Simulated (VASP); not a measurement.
Here is a VASP 6.6.1 calculation.

Contents of INCAR:

```
ALGO = Normal ; EDIFF = 1E-6
ENCUT = 600 ; GGA = PE
GGA_COMPAT = F ; ISIF = 2
ISMEAR = 0 ; LASPH = T
LCHARG = T ; LELF = T
LREAL = F ; LVHAR = T
LWAVE = F ; NBANDS = 16
NELM = 120 ; PREC = Accurate
SIGMA = 0.05
```

Contents of KPOINTS:

```
k-points
0
Gamma
  12 12 4
```

The input POSCAR:

```
BN
1.0
    2.5465927562      0.0000000000      0.0000000000
   -1.2732963781      2.2054140200      0.0000000000
    0.0000000000      0.0000000000      8.1196822519
B N
2 2
Direct
    0.3333333333      0.6666666667      0.2500000000
    0.6666666667      0.3333333333      0.7500000000
    0.3333333333      0.6666666667      0.7500000000
    0.6666666667      0.3333333333      0.2500000000
```

Potentials or basis: VASP PAW PBE potentials, release 64 (B, N).

Command:

```bash
$ cat potpaw_PBE.64/B/POTCAR potpaw_PBE.64/N/POTCAR > POTCAR
$ mpirun -np 1 vasp_std > vasp.out
```

Q: Estimate the pressure.

A: -7.5 GPa.

Q: Estimate the band gap on the k mesh.

A: 4.47 eV (least direct gap 4.55 eV).

Stress tensor (GPa, compression positive):
```
-11.22   0.00   0.00
  0.00 -11.22   0.00
  0.00   0.00  -0.09
```

Caveat: the stress differs along the axes, from -11 to -0 GPa; this functional lacks dispersion, which binds layers or chains, so the pressure and a relaxed spacing across them are unreliable. A k mesh can miss the band edges.

Timing: the PBE single point behind this (4 atoms in its input) took 62 s (wall time) on one MPI rank of Intel Xeon 8481C. The host was shared, so the time is rough.
